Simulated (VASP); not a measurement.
Wanted: the native input for a VASP 6.6.1 run.

* Task: single point
* Functional: PBE
* Dispersion: D3(BJ)
* Potentials or basis: VASP PAW PBE potentials, release 64 (Zn, O)
* Cutoff: 520 eV
* k mesh: 2 × 2 × 2
* Occupations: fermi-dirac, width 0.05 eV
* Spin: no spin polarisation
* Dipole correction: no
* Further INCAR settings: LREAL = Auto; ALGO = Normal; EDIFF = 1e-07; NBANDS = 92

The structure of Zn9O8 (a cell with a defect) lies in POSCAR:

```
Zn9O8
1.0
   -3.2533000000     -5.6348810000      0.0000000000
    4.8799500000     -2.8174400000      0.0000000000
    0.0000000000      0.0000000000      5.2073000000
Zn O
9 8
Direct
    0.4791291748      0.4189491582      0.0279415436
    0.5603552910      0.6389007814      0.4801528623
    0.2302104499      0.8585423327      0.0343556162
    0.3815032220      0.0457062946      0.5224972635
   -0.0124325760      0.3499120074      0.0445912469
   -0.0095503252      0.7923913006      0.3928907495
    0.6924952394      0.9013401290     -0.0507364661
    0.7792106909      0.2336307013      0.5333282123
    0.1374290957      0.4376680247      0.5908244196
    0.4721293738      0.3452450316      0.3791792292
    0.4643309182      0.6882668421      0.8774604882
    0.2691180119      0.7275938540      0.3746279262
    0.2395434864      0.1664990060      0.8721218290
    0.0478086775      0.1487179111      0.3654869126
   -0.0537543713      0.6822858644      1.0255986788
    0.7018184922      0.9088876117      0.4350047049
    0.7078985308      0.2155772683      0.8881762142
```

These files were run (other wordings do the same):

INCAR

```
SYSTEM = Zn9O8
ALGO = Normal
EDIFF = 1E-7
ENCUT = 520
GGA = PE
ISIF = 2
ISMEAR = -1
IVDW = 12
LASPH = .TRUE.
LCHARG = .FALSE.
LREAL = Auto
LWAVE = .FALSE.
NBANDS = 92
NELM = 80
PREC = Accurate
SIGMA = 0.05
```

KPOINTS

```
k-points
0
G
  2 2 2
  0 0 0
```

Potentials or basis: VASP PAW PBE potentials, release 64 (Zn, O).

Launch:

```sh
$ cat potpaw_PBE.64/Zn/POTCAR potpaw_PBE.64/O/POTCAR > POTCAR
$ mpirun -np 1 vasp_std > vasp.out
```

It gave:

```json
{"Pressure": "13.7 GPa", "Largest force": "4.443 eV/Å", "Band gap on the k mesh": "0.09 eV", "Dispersion energy per atom": "-0.252 eV"}
```

Caveat: the k points lie up to 0.60 Å⁻¹ apart.

Run time: 3.9 min on 1 thread of Intel(R) Xeon(R) Platinum 8259CL CPU @ 2.50GHz (Skylake/Cascade Lake), with other jobs on the host, peak memory 0.32 GiB.
